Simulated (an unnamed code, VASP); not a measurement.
**BaTiO3: VASP beside the unnamed code**

POSCAR

```
BaTiO3
1.0
    2.9487702473      1.7024732960      2.4206441016
   -2.9487702473      1.7024732960      2.4206441016
    0.0000000000     -3.4049465921      2.4206441016
Ba Ti O
1 1 3
Direct
   -0.0111179424     -0.0111179424     -0.0111179424
    0.4716041354      0.4716041354      0.4716041354
    0.5122223179      0.5122223179      0.0342691711
    0.0342691711      0.5122223179      0.5122223179
    0.5122223179      0.0342691711      0.5122223179
```

Contents of INCAR.step1:

```
PREC = Accurate
ENCUT = 520
EDIFF = 1E-5
ISMEAR = 0
SIGMA = 0.01
LREAL = F
LASPH = T
NELM = 100
ALGO = Normal
ISIF = 2
LWAVE = T
LCHARG = F
GGA = PE
NBANDS = 28
```

Contents of INCAR.step2:

```
PREC = Accurate
ENCUT = 520
EDIFF = 1E-7
ISMEAR = 0
SIGMA = 0.01
LREAL = F
LASPH = T
NELM = 100
ALGO = Normal
ISIF = 2
LWAVE = F
LCHARG = F
GGA = PE
LHFCALC = T
HFSCREEN = 0.2079
PRECFOCK = Fast
ISTART = 1
NBANDS = 28
```

Contents of KPOINTS:

```
regular mesh
0
Gamma
  4 4 4
```

Input for the unnamed code:

```yaml
crystal:
  lattice:
    - [2.9487702473, 1.702473296, 2.4206441016]
    - [-2.9487702473, 1.702473296, 2.4206441016]
    - [0.0, -3.4049465921, 2.4206441016]
  atoms:
    - { symbol: Ba, position: [-0.0111179424, -0.0111179424, -0.0111179424] }
    - { symbol: Ti, position: [0.4716041354, 0.4716041354, 0.4716041354] }
    - { symbol: O, position: [0.5122223179, 0.5122223179, 0.0342691711] }
    - { symbol: O, position: [0.0342691711, 0.5122223179, 0.5122223179] }
    - { symbol: O, position: [0.5122223179, 0.0342691711, 0.5122223179] }
kpoints:
  mp_grid: { grid: [4, 4, 4] }
  band_path:
    path:
      - [0.0, 0.0, 0.0]
      - [0.5, 0.5, 0.5]
      - [0.5035661193, 0.4964338807, 0.5]
      - [0.5, -0.4964338807, 0.4964338807]
      - [0.5, 0.0, 0.0]
      - [0.4982169404, -0.4982169404, 0.0]
      - [0.5017830596, 0.0, 0.4982169404]
      - [0.049821694, -0.049821694, 0.0]
      - [0.03125, 0.135417, -0.145833]
    npoints: 1
hamiltonian:
  xc: hse06
scf:
  occupations: { method: fixed }
  n_extra_bands: 5
output:
  forces: true
  stress: true
  eigenvalues: true
```

Change from the starting cell: hydrostatic strain +3.8%.

Alike in both runs: task single point; functional HSE06; k mesh 4 × 4 × 4; no spin polarisation.

```csv
,VASP,unnamed code
version,VASP 6.6.1,unnamed code
potentials or method,"VASP PAW PBE potentials, release 64 (Ba_sv, Ti_sv, O)","plane waves, PAW"
plane-wave cutoff (eV),520,420
occupations,"gaussian, width 0.01 eV",fixed
valence electrons in the cell,40,40
```

|  | VASP | unnamed code | unnamed code less VASP |
| --- | --- | --- | --- |
| gap on the k mesh at the Fermi level (eV) | 4.57 | 4.60 | +0.038 |
| pressure (GPa) | -9.2 | -10.3 | -1.09 |
| traceless stress, the component that is largest in VASP (GPa) | 1.83 | 1.91 | +0.077 |
| rms of the force components (eV/Å) | 0.118 | 0.161 | +0.0427 |

Atom by atom the forces differ by 0.047 eV/Å (rms over components). The unnamed code's warnings: stress exchange threshold loose, stress scf threshold loose.

Neither program's run includes spin-orbit coupling.

Time and hardware:

|  | VASP | unnamed code |
| --- | --- | --- |
| wall time | not given | 55 s |
| run on | 1 core | 4 threads |
| processor | virtual AMD Turin | Arm Neoverse V1 |
| launch command | `mpirun -np 1 vasp_std > vasp.out` | `dft run input.yaml --threads 4 --pin off --max-ram 5529MiB --backend cpu --events-out ev --progress --plain --runs-dir out` |

Each time is that of a single run on a host shared with other jobs, which can slow it. A time includes anything else that the run computed. The unnamed code was a development build.
